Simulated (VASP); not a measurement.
Set up this calculation in VASP 6.6.1, as the native input.

| Property | Result |
| --- | --- |
| Task | single point |
| Functional | PBE |
| Potentials or basis | VASP PAW PBE potentials, release 64 (Ba_sv, O) |
| Cutoff | 600 eV |
| k mesh | 8 × 8 × 8 |
| Occupations | fermi-dirac, width 0.02 eV |
| Spin | no spin polarisation |
| Dipole correction | no |
| Further INCAR settings | ALGO = Normal; EDIFF = 1e-06; NBANDS = 15 |

The structure of BaO lies in POSCAR:

```
BaO
1.0
    0.0000000000      2.6821317402      2.6821317402
    2.6821317402      0.0000000000      2.6821317402
    2.6821317402      2.6821317402      0.0000000000
Ba O
1 1
Direct
    0.0000000000      0.0000000000      0.0000000000
    0.5000000000      0.5000000000      0.5000000000
```

This cell differs from its parent crystal: strain -3.2%.

These files were run (other wordings do the same):

INCAR

```
PREC = Accurate
ENCUT = 600
EDIFF = 1E-6
ISMEAR = -1
SIGMA = 0.02
LREAL = F
LASPH = T
NELM = 120
ALGO = Normal
ISIF = 2
LWAVE = F
LCHARG = F
GGA = PE
NBANDS = 15
GGA_COMPAT = F
```

KPOINTS

```
Automatic mesh
0
Gamma
  8 8 8
```

Potentials or basis: VASP PAW PBE potentials, release 64 (Ba_sv, O).

Launch:

```sh
$ cat potpaw_PBE.64/Ba_sv/POTCAR potpaw_PBE.64/O/POTCAR > POTCAR
$ mpirun -np 1 vasp_std > vasp.out
```

Results of the run:

```yaml
Pressure: 12.8 GPa
Band_gap_on_the_k_mesh: 1.59 eV
```

Caveat: the cell differs from its parent crystal (strain -3.2%); the cell stands under pressure; spin-orbit coupling is left out, which moves the levels of the heavy elements.

It took 26 s on 1 thread of Intel Xeon 8259CL, with other jobs on the host, peak memory 0.18 GiB.
